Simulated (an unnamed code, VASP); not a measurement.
# One calculation of Ta4O, two programs

```
Ta O
1.0
     2.96957   -4.66596    0.00000
     2.96957    4.66596    0.00000
    -0.62235    0.00000    2.83732
Ta O
4 1
Direct
  0.25481 0.74519 0.00000
  0.78070 0.78070 0.59676
  0.74519 0.25481 0.00000
  0.21930 0.21930 0.40324
  0.50000 0.50000 0.00000
```

Change from the starting cell: the structure that the rattled cell fell into.

Alike in both runs: task single point; functional PBE; k mesh 4 × 4 × 6; occupations gaussian, width 0.1 eV; collinear spin.

```csv
,VASP,unnamed code
version,VASP 6.6.1,unnamed code
potentials or method,"VASP PAW PBE potentials, release 64 (Ta_pv, O)","scalar-relativistic, plane waves, PAW"
plane-wave cutoff (eV),520,420
valence electrons in the cell,50,58
```

VASP gave:

| Item | Value |
| --- | --- |
| gap on the k mesh at the Fermi level (eV) | none |
| pressure (GPa) | 0.2 |
| traceless stress, the component that is largest in VASP (GPa) | 0.29 |
| rms of the force components (eV/Å) | 0.019 |
| net moment per atom (μB) | 0.00 |

Question: What did the unnamed code give for the same quantities?

Answer: gap on the k mesh at the Fermi level (eV): none; pressure (GPa): 0.0; traceless stress, the component that is largest in VASP (GPa): 0.27; rms of the force components (eV/Å): 0.019; net moment per atom (μB): 0.00.

Atom by atom the forces differ by 0.021 eV/Å (rms over components). A gap of «none» marks a metal or a gap that the smearing closes. VASP's potentials hold 50 valence electrons a cell and the unnamed code's 58, so a difference there can come from the potentials and not from the codes. The unnamed code's warnings: seeded moment not kept.

The k mesh is coarse, so the values compare programs but aren't converged. Neither program's run includes spin-orbit coupling.

Time and hardware:

- unnamed code: 8.9 s of wall time on 1 thread of an AMD EPYC 9R45 (Zen 5), started by `dft run input.yaml --threads 1 --pin off --max-ram 2560MiB --backend cpu --events-out ev --progress --plain --runs-dir out`.

Each time is that of a single run on a host shared with other jobs, which can slow it. A time includes anything else that the run computed. The unnamed code was a development build. These times show the scale of the cost.
